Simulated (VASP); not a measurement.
# HfB2 (P6/mmm) in VASP: further runs

The runs below take HfB2 through single point, with PBEsol.

Everything below comes from runs of VASP 6.6.1. Logs are shortened: lines on timing, memory, paths and dates and some standing lists are left out, and cuts for length are marked.

**1. The cell of the first run**

The structure is hexagonal, space group P6/mmm (No. 191). Conventional cell: a = 3.088 Å, b = 3.088 Å, c = 3.393 Å, α = 90.00°, β = 90.00°, γ = 120.00°. Hf (site symmetry 6/mmm) has 12 B at 2.46 Å and 6 Hf at 3.09 Å within 3.2 Å. Within 2.4 Å of B (site symmetry -6m2) lie 3 B at 1.78 Å.

**2. Single point, PBEsol (volume scaled by 0.960)**

INCAR

```
SYSTEM = HfB2
PREC     = Accurate       ! precision mode
ENCUT    = 520            ! plane-wave cutoff, eV
EDIFF    = 1E-7           ! SCF threshold, eV
ISMEAR   = 0              ! smearing method
SIGMA    = 0.05           ! smearing width, eV
LREAL    = .False.        ! projectors in reciprocal space
LASPH    = .True.         ! aspherical terms in the spheres
NELM     = 100            ! most SCF steps
ALGO     = Normal         ! electronic algorithm
ISIF     = 2              ! what is computed and relaxed
LWAVE    = .False.        ! write WAVECAR
LCHARG   = .False.        ! write CHGCAR
GGA      = PS             ! functional
NBANDS   = 15             ! bands
```

KPOINTS

```
regular mesh
0
Gamma
  12 12 10
  0 0 0
```

POSCAR

```
HfB2
1.0
    3.0883285592      0.0000000000      0.0000000000
   -1.5441642796      2.6745709875      0.0000000000
    0.0000000000      0.0000000000      3.3934002867
Hf B
1 2
Direct
    0.0000000000      0.0000000000      0.0000000000
    0.3333333333      0.6666666667      0.5000000000
    0.6666666667      0.3333333333      0.5000000000
```

Potentials or basis: VASP PAW PBE potentials, release 64 (Hf_pv, B).

Launch:

```sh
> cat potpaw_PBE.64/Hf_pv/POTCAR potpaw_PBE.64/B/POTCAR > POTCAR
> mpirun -np 1 vasp_std > vasp.out
```

OUTCAR:

```text
SYSTEM = HfB2
   PREC = Accurate
   ENCUT = 520
   EDIFF = 1E-7
   ISMEAR = 0
   LREAL = .False.
   LASPH = .True.
   NELM = 100
   ISIF = 2
   GGA = PS

 ion  position               nearest neighbor table
   1  0.000  0.000  0.000-   2 2.46   3 2.46   2 2.46   3 2.46   2 2.46   2 2.46   3 2.46   3 2.46
                             3 2.46   3 2.46   2 2.46   2 2.46
   2  0.333  0.667  0.500-   3 1.78   3 1.78   3 1.78   1 2.46   1 2.46   1 2.46   1 2.46   1 2.46
                             1 2.46
   3  0.667  0.333  0.500-   2 1.78   2 1.78   2 1.78   1 2.46   1 2.46   1 2.46   1 2.46   1 2.46
                             1 2.46

  LATTYP: Found a hexagonal cell.
 ALAT       =     3.0883285592
 C/A-ratio  =     1.0987821476

  Lattice vectors:

 A1 = (   3.0883285592,   0.0000000000,   0.0000000000)
 A2 = (  -1.5441642796,   2.6745709875,   0.0000000000)
 A3 = (   0.0000000000,   0.0000000000,   3.3934002867)

Analysis of symmetry for initial positions (statically):
=====================================================================
 Subroutine PRICEL returns:
 Original cell was already a primitive cell.

 Routine SETGRP: Setting up the symmetry group for a
 hexagonal supercell.

 Subroutine GETGRP returns: Found 24 space group operations
 (whereof 24 operations were pure point group operations)
 out of a pool of 24 trial point group operations.

The static configuration has the point symmetry D_6h.

Analysis of symmetry for dynamics (positions and initial velocities):
=====================================================================
 Subroutine PRICEL returns:
 Original cell was already a primitive cell.

 Routine SETGRP: Setting up the symmetry group for a
 hexagonal supercell.

 Subroutine GETGRP returns: Found 24 space group operations
 (whereof 24 operations were pure point group operations)
 out of a pool of 24 trial point group operations.

The dynamic configuration has the point symmetry D_6h.

 Subroutine INISYM returns: Found 24 space group operations
 (whereof 24 operations are pure point group operations),
 and found     1 'primitive' translations

----------------------------------------------------------------------------------------

                                     Primitive cell

  volume of cell :      28.0293

  direct lattice vectors                    reciprocal lattice vectors
     3.088328559  0.000000000  0.000000000     0.323799745  0.186945870  0.000000000
    -1.544164280  2.674570988  0.000000000     0.000000000  0.373891740  0.000000000
     0.000000000  0.000000000  3.393400287     0.000000000  0.000000000  0.294689667

  length of vectors
     3.088328559  3.088328559  3.393400287     0.373891740  0.373891740  0.294689667

  position of ions in fractional coordinates (direct lattice)
     0.000000000  0.000000000  0.000000000
     0.333333333  0.666666667  0.500000000
     0.666666667  0.333333333  0.500000000

  ion indices of the primitive-cell ions
   primitive index   ion index
                 1           1
                 2           2
                 3           3

----------------------------------------------------------------------------------------

 KPOINTS: regular mesh

Automatic generation of k-mesh.
 Grid dimensions read from file:
 generate k-points for:   12   12   10

 Generating k-lattice:

  Cartesian coordinates                     Fractional coordinates (reciprocal lattice)
     0.026983312  0.015578822  0.000000000     0.083333333 -0.000000000  0.000000000
     0.000000000  0.031157645  0.000000000     0.000000000  0.083333333  0.000000000
     0.000000000  0.000000000  0.029468967     0.000000000  0.000000000  0.100000000

  Length of vectors
     0.031157645  0.031157645  0.029468967

  Shift w.r.t. Gamma in fractional coordinates (k-lattice)
     0.000000000  0.000000000  0.000000000

 Subroutine IBZKPT returns following result:
 ===========================================

 Found    114 irreducible k-points:

 Following reciprocal coordinates:
            Coordinates               Weight
  0.000000  0.000000  0.000000      1.000000
  0.083333  0.000000  0.000000      6.000000
  0.166667  0.000000  0.000000      6.000000
  0.250000  0.000000  0.000000      6.000000
  0.333333 -0.000000  0.000000      6.000000
  0.416667 -0.000000  0.000000      6.000000
[... 16 lines left out ...]
  0.250000  0.000000  0.100000     12.000000
  0.333333 -0.000000  0.100000     12.000000
 [... further k-points ...]
   k-points           NKPTS =    114   k-points in BZ     NKDIM =    114   number of bands    NBANDS=     15
   number of dos      NEDOS =    301   number of ions     NIONS =      3
   total plane-waves  NPLWV =  16128
   dimension x,y,z NGX =    24 NGY =   24 NGZ =   28
   dimension x,y,z NGXF=    48 NGYF=   48 NGZF=   56
   ions per type =               1   2
   NGX,Y,Z   is equivalent  to a cutoff of  12.92, 12.92, 13.72 a.u.
   NGXF,Y,Z  is equivalent  to a cutoff of  25.84, 25.84, 27.43 a.u.
 SYSTEM =  HfB2
   PREC   = accura    normal or accurate (medium, high low for compatibility)
   ISTART =      0    job   : 0-new  1-cont  2-samecut
   ICHARG =      2    charge: 1-file 2-atom 10-const
   ISPIN  =      1    spin polarized calculation?
   LNONCOLLINEAR =      F non collinear calculations
   LSORBIT =      F    spin-orbit coupling
   LASPH  =      T    aspherical Exc in radial PAW
   ENCUT  =  520.0 eV  38.22 Ry    6.18 a.u.   5.74  5.74  6.31*2*pi/ulx,y,z
   NELM   =    100;   NELMIN=  2; NELMDL= -5     # of ELM steps
   EDIFF  = 0.1E-06   stopping-criterion for ELM
   LREAL  =      F    real-space projection
   EDIFFG = 0.1E-05   stopping-criterion for IOM
   NSW    =      0    number of steps for IOM
   IBRION =     -1    ionic relax: 0-MD 1-quasi-New 2-CG
   NFREE  =      0    steps in history (QN), initial steepest desc. (CG)
   ISIF   =      2    stress and relaxation
   ISYM   =      2    0-nonsym 1-usesym 2-fastsym
   POTIM  = 0.5000    time-step for ionic-motion
   TEBEG  =    0.0;   TEEND  =   0.0 temperature during run
   PSTRESS=    0.0 pullay stress
   NELECT =      16.0000    total number of electrons
   NUPDOWN=      -1.0000    fix difference up-down
   EMIN   =  10.00;   EMAX   =-10.00  energy-range for DOS
   EFERMI =   0.00;   METHOD = LEGACY
   ISMEAR =     0;   SIGMA  =   0.05  broadening in eV -4-tet -1-fermi 0-gaus
   EFERMI_NEDOS =   21; number of points for ismear=-14 and -15
   IALGO  =     38    algorithm
   IMIX   =      4    mixing-type and parameters
     AMIX     =   0.40;   BMIX     =  1.00
     AMIX_MAG =   1.60;   BMIX_MAG =  1.00
  volume/ion in A,a.u.               =       9.34        63.05
  Fermi-wavevector in a.u.,A,eV,Ry     =   1.358034  2.566312 25.092624  1.844256
  Thomas-Fermi vector in A             =   2.484902
   LORBIT       =      0    0 simple, 1 ext, 2 COOP (PROOUT), +10 PAW based schemes
   GGA     = PS    functional components
   LHFCALC =     F    Hartree Fock is set to
   AEXX    =    0.0000 exact exchange contribution
   IVDW    =     0    specifies the selected vdW correction
   LEPSILON=     F    determine dielectric tensor
   LRPA    =     F    only Hartree local field effects (RPA)
 non-spin polarized calculation
 Gauss-broadening in eV      SIGMA  =   0.05
  energy-cutoff  :      520.00
  volume of cell :       28.03
 maximum number of plane-waves:       769
 NGX is ok and might be reduce to    24
   NGX = 11   NGY = 11   NGZ = 13

 number of electron      16.0000001 magnetization

 Free energy of the ion-electron system (eV)
  ---------------------------------------------------
  ext. energy  EPLUGINS =         0.00000000
  ---------------------------------------------------
  free energy    TOTEN  =       -27.82531862 eV

  energy without entropy =      -27.82488680  energy(sigma->0) =      -27.82510271

 E-fermi :   8.1601     XC(G=0): -12.9579

 val. band max:        8.1199802421   @ k =   0.0833   0.0833   0.3000
 cond. band min:       8.1604819239   @ k =   0.0833   0.0000   0.3000
 fundamental gap:      0.0405016818
 Fermi energy:         8.1600933812

 k-point     1 :       0.0000    0.0000    0.0000
  band No.  band energies     occupation
      1     -22.3637      2.00000
      2     -21.7939      2.00000
      3     -21.7939      2.00000
      4      -6.0313      2.00000
      5       4.8610      2.00000
      6       4.9399      2.00000
      7       4.9399      2.00000
      8       5.3736      2.00000
      9      12.3030      0.00000
     10      12.3030      0.00000
     11      13.0821      0.00000
     12      13.0821      0.00000
     13      13.2109      0.00000
     14      13.2109      0.00000
     15      13.3824      0.00000

 k-point     2 :       0.0833    0.0000    0.0000
  band No.  band energies     occupation
      1     -22.3528      2.00000
      2     -21.8607      2.00000
      3     -21.8084      2.00000
      4      -5.8712      2.00000
      5       4.5214      2.00000
      6       4.9437      2.00000
      7       5.0167      2.00000
      8       5.2157      2.00000
      9      11.8075      0.00000
     10      12.1889      0.00000
     11      12.2599      0.00000
     12      12.5163      0.00000
     13      13.8197      0.00000
     14      14.3186      0.00000
     15      14.4821      0.00000

 k-point     3 :       0.1667    0.0000    0.0000
  band No.  band energies     occupation
      1     -22.3229      2.00000
      2     -22.0391      2.00000
      3     -21.8481      2.00000
      4      -5.4115      2.00000
      5       3.5216      2.00000
      6       4.8369      2.00000
      7       4.9236      2.00000
      8       5.3819      2.00000
      9      10.6567      0.00000
     10      11.8965      0.00000
     11      11.9245      0.00000
     12      12.6722      0.00000
     13      14.4496      0.00000
     14      15.3770      0.00000
     15      15.6712      0.00000
[... 343 lines left out ...]
 k-point    23 :       0.2500    0.0000    0.1000
  band No.  band energies     occupation
      1     -22.3176      2.00000
      2     -22.2674      2.00000
      3     -21.8983      2.00000
      4      -4.5650      2.00000
      5       2.2395      2.00000
      6       4.1015      2.00000
      7       4.7559      2.00000
      8       5.8291      2.00000
      9      10.0976      0.00000
     10      10.9456      0.00000
     11      12.2674      0.00000
     12      12.9937      0.00000
     13      14.8516      0.00000
     14      16.0833      0.00000
     15      17.6379      0.00000

 k-point    24 :       0.3333   -0.0000    0.1000
  band No.  band energies     occupation
      1     -22.4938      2.00000
      2     -22.2725      2.00000
      3     -21.9509      2.00000
      4      -3.6991      2.00000
      5       0.9435      2.00000
      6       4.0475      2.00000
      7       4.5357      2.00000
      8       5.4350      2.00000
      9      10.4315      0.00000
     10      11.2234      0.00000
     11      11.7690      0.00000
     12      13.2350      0.00000
     13      15.2748      0.00000
     14      17.0306      0.00000
     15      19.7164      0.00000

 [... further k-points ...]
[... 5 lines left out ...]
  --------------------------------------------------------------------------------------
  -------------------------------------------------------------------------------------
  Total        2.0076085      2.0076085      2.0920424      0.0000000      0.0000000      0.0000000
  in kB      114.7563913    114.7563913    119.5826957      0.0000000      0.0000000      0.0000000
  external PRESSURE =     116.3651594 kB  Pullay stress =       0.0000000 kB

 VOLUME and BASIS-vectors are now :
 -----------------------------------------------------------------------------
  energy-cutoff  :      520.00
  volume of cell :       28.03
      direct lattice vectors                 reciprocal lattice vectors
     3.088328559  0.000000000  0.000000000     0.323799745  0.186945870  0.000000000
    -1.544164280  2.674570988  0.000000000     0.000000000  0.373891740  0.000000000
     0.000000000  0.000000000  3.393400287     0.000000000  0.000000000  0.294689667

 POSITION                                       TOTAL-FORCE (eV/Angst)
 -----------------------------------------------------------------------------------
      0.00000      0.00000      0.00000        -0.000000      0.000000      0.000000
     -0.00000      1.78305      1.69670         0.000000     -0.000000      0.000000
      1.54416      0.89152      1.69670        -0.000000      0.000000      0.000000
 -----------------------------------------------------------------------------------
    total drift:                               -0.000000      0.000000      0.000000

  FREE ENERGIE OF THE ION-ELECTRON SYSTEM (eV)
  ---------------------------------------------------
  free  energy   TOTEN  =       -27.8253186248 eV

  energy  without entropy=      -27.8248867997  energy(sigma->0) =      -27.82510271
```

It took 15 s on 1 thread of Intel Xeon 6975P-C (Granite Rapids), shared host; peak memory 0.17 GiB.

Results:

```yaml
Free_energy: -27.8253 eV
Pressure: 11.6 GPa
Band_gap_on_the_k_mesh: zero (band 8 reaches 8.88 eV, above the bottom of band 9 at 7.45 eV)
```

Levels at points of the mesh, in eV from the Fermi level:
```tsv
k point	band 4	band 5	band 6	band 7	band 8	band 9	band 10	band 11	band 12	band 13
(0.00, 0.00, 0.00)	-14.19	-3.30	-3.22	-3.22	-2.79	4.14	4.14	4.92	4.92	5.05
(0.50, 0.00, 0.00)	-10.21	-9.17	-4.43	-3.64	-3.23	2.16	2.75	5.91	5.91	6.60
(0.00, 0.00, 0.50)	-11.45	-8.74	-1.36	-1.36	0.07	0.07	0.87	0.87	2.39	5.07
(0.50, 0.00, 0.50)	-10.74	-7.66	-5.36	-5.08	-2.68	4.19	4.45	6.53	7.79	7.80
```

Caveat: the PAW data sets were made with another functional, which shifts forces and pressure a little; spin-orbit coupling is left out, which moves the levels of the heavy elements.

**3. Single point, PBEsol (volume scaled by 0.980)**

INCAR

```
PREC = Accurate
ENCUT = 520
EDIFF = 1E-6
ISMEAR = 0
SIGMA = 0.05
LREAL = False
LASPH = True
NELM = 100
ALGO = Normal
ISIF = 2
LWAVE = False
LCHARG = True
GGA = PS
LELF = True
LVHAR = True
NBANDS = 15
```

KPOINTS

```
regular mesh
0
Gamma
  12 12 10
```

POSCAR

```
HfB2
1.0
    3.1080524852      0.0000000000      0.0000000000
   -1.5540262426      2.6916524085      0.0000000000
    0.0000000000      0.0000000000      3.4202688248
Hf B
1 2
Direct
    0.0000000000      0.0000000000      0.0000000000
    0.3333333333      0.6666666667      0.5000000000
    0.6666666667      0.3333333333      0.5000000000
```

Potentials or basis: VASP PAW PBE potentials, release 64 (Hf_pv, B).

Launch:

```sh
> cat potpaw_PBE.64/Hf_pv/POTCAR potpaw_PBE.64/B/POTCAR > POTCAR
> mpirun -np 1 vasp_std > vasp.out
```

It took 18 s on 1 thread of Intel Xeon 6975P-C (Granite Rapids), shared host; peak memory 0.18 GiB.

Results (log left out):

| Property | Result |
| --- | --- |
| Free energy | -27.8567 eV |
| Pressure | 5.5 GPa |
| Band gap on the k mesh | zero (band 8 reaches 8.67 eV, above the bottom of band 9 at 7.29 eV) |

Stress tensor (GPa, compression positive):
```
5.36 0.00 0.00
0.00 5.36 0.00
0.00 0.00 5.75
```

Levels at points of the mesh, in eV from the Fermi level:
```tsv
k point	band 4	band 5	band 6	band 7	band 8	band 9	band 10	band 11	band 12	band 13
(0.00, 0.00, 0.00)	-14.08	-3.25	-3.16	-3.16	-2.81	4.04	4.04	4.79	4.79	4.97
(0.50, 0.00, 0.00)	-10.11	-9.16	-4.36	-3.61	-3.16	2.11	2.68	5.74	5.78	6.45
(0.00, 0.00, 0.50)	-11.44	-8.66	-1.35	-1.35	0.08	0.08	0.86	0.86	2.30	5.02
(0.50, 0.00, 0.50)	-10.64	-7.64	-5.28	-5.00	-2.72	4.07	4.30	6.37	7.55	7.60
```

Caveat: the PAW data sets were made with another functional, which shifts forces and pressure a little; spin-orbit coupling is left out, which moves the levels of the heavy elements.

[end of part 1 of 2]
